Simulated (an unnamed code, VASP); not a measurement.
## Two plane-wave programs on LiAs5

Contents of INCAR:

```
SYSTEM = LiAs5
PREC     = Accurate       ! precision mode
ENCUT    = 600            ! plane-wave cutoff, eV
EDIFF    = 1E-6           ! SCF threshold, eV
ISMEAR   = 0              ! smearing method
SIGMA    = 0.1            ! smearing width, eV
LREAL    = .FALSE.        ! projectors in reciprocal space
LASPH    = .TRUE.         ! aspherical terms in the spheres
NELM     = 80             ! most SCF steps
ALGO     = Fast           ! electronic algorithm
ISIF     = 3              ! what is computed and relaxed
LWAVE    = .FALSE.        ! write WAVECAR
LCHARG   = .FALSE.        ! write CHGCAR
GGA      = PE             ! functional
IBRION   = 2              ! ionic algorithm
NSW      = 90             ! ionic steps
EDIFFG   = -0.04          ! ionic threshold
```

Contents of KPOINTS:

```
regular mesh
0
G
  6 6 4
  0 0 0
```

File POSCAR:

```
LiAs5
1.0
    5.3522004500      0.0000000000      0.0000000000
   -2.6761002300      4.6351415600      0.0000000000
    0.0000000000      0.0000000000      6.3160106500
Li As
2 10
Direct
    0.0000000000      0.0000000000      0.0000000000
    0.0000000000      0.0000000000      0.5000000000
    0.2746158900      0.0000000000      0.2500000000
    0.0000000000      0.2746158900      0.2500000000
    0.7253841100      0.7253841100      0.2500000000
    0.7253841100      0.0000000000      0.7500000000
    0.0000000000      0.7253841100      0.7500000000
    0.2746158900      0.2746158900      0.7500000000
    0.3333333300      0.6666666700      0.0000000000
    0.6666666700      0.3333333300      0.5000000000
    0.6666666700      0.3333333300      0.0000000000
    0.3333333300      0.6666666700      0.5000000000
```

Input for the unnamed code:

```yaml
crystal:
  lattice:
    - [5.35220045, 0.0, 0.0]
    - [-2.67610023, 4.63514156, 0.0]
    - [0.0, 0.0, 6.31601065]
  atoms:
    - { symbol: Li, position: [0.0, 0.0, 0.0] }
    - { symbol: Li, position: [0.0, 0.0, 0.5] }
    - { symbol: As, position: [0.27461589, 0.0, 0.25] }
    - { symbol: As, position: [0.0, 0.27461589, 0.25] }
    - { symbol: As, position: [0.72538411, 0.72538411, 0.25] }
    - { symbol: As, position: [0.72538411, 0.0, 0.75] }
    - { symbol: As, position: [0.0, 0.72538411, 0.75] }
    - { symbol: As, position: [0.27461589, 0.27461589, 0.75] }
    - { symbol: As, position: [0.33333333, 0.66666667, 0.0] }
    - { symbol: As, position: [0.66666667, 0.33333333, 0.5] }
    - { symbol: As, position: [0.66666667, 0.33333333, 0.0] }
    - { symbol: As, position: [0.33333333, 0.66666667, 0.5] }
basis:
  ecutwfc: 420
kpoints:
  mp_grid: { grid: [6, 6, 4] }
hamiltonian:
  xc: pbe
scf:
  occupations: { method: gaussian, width: 0.1 }
  lower_state_search: "off"
output:
  forces: true
  stress: true
  eigenvalues: true
relax:
  adjacent_minimum: "off"
  f_tol: 0.04
  max_steps: 70
  cell: { stress_tol: 0.4 }
```

Alike in both runs: task relaxation of cell and atoms; functional PBE; k mesh 6 × 6 × 4; occupations gaussian, width 0.1 eV; no spin polarisation.

```csv
,VASP,unnamed code
version,VASP 6.6.1,unnamed code
potentials or method,"VASP PAW PBE potentials, release 64 (Li_sv, As)","scalar-relativistic, plane waves, PAW"
plane-wave cutoff (eV),600,420
valence electrons in the cell,56,156
```

The unnamed code gave:

- gap on the k mesh at the Fermi level, each at its own relaxed structure (eV): none
- relaxed volume (Å³/atom): 19.81
- relaxed length of the cell vector where the two differ most in proportion (Å): 6.464

Question: Which values does VASP return?

Answer: gap on the k mesh at the Fermi level, each at its own relaxed structure (eV): none; relaxed volume (Å³/atom): 19.76; relaxed length of the cell vector where the two differ most in proportion (Å): 6.454.

A gap of «none» marks a metal or a gap that the smearing closes. VASP's potentials hold 56 valence electrons a cell and the unnamed code's 156, so a difference there can come from the potentials and not from the codes.

Noted on VASP's run: the cutoff is under 1.25 times that of the potentials, so the pressure is a little rough; the volume moved by over 15 %.

Time and hardware:

- unnamed code: 7.0 min of wall time on 1 thread of an Intel Xeon at 2.5 GHz (Skylake/Cascade Lake), started by `dft run input.yaml --threads 1 --pin off --max-ram 2560MiB --backend cpu --events-out ev --progress --plain --runs-dir out`.

Each run was timed once on a shared host, so it is rough. The unnamed code's time covers its whole relaxation, of 11 steps. The unnamed code was a development build. These times show the scale of the cost.
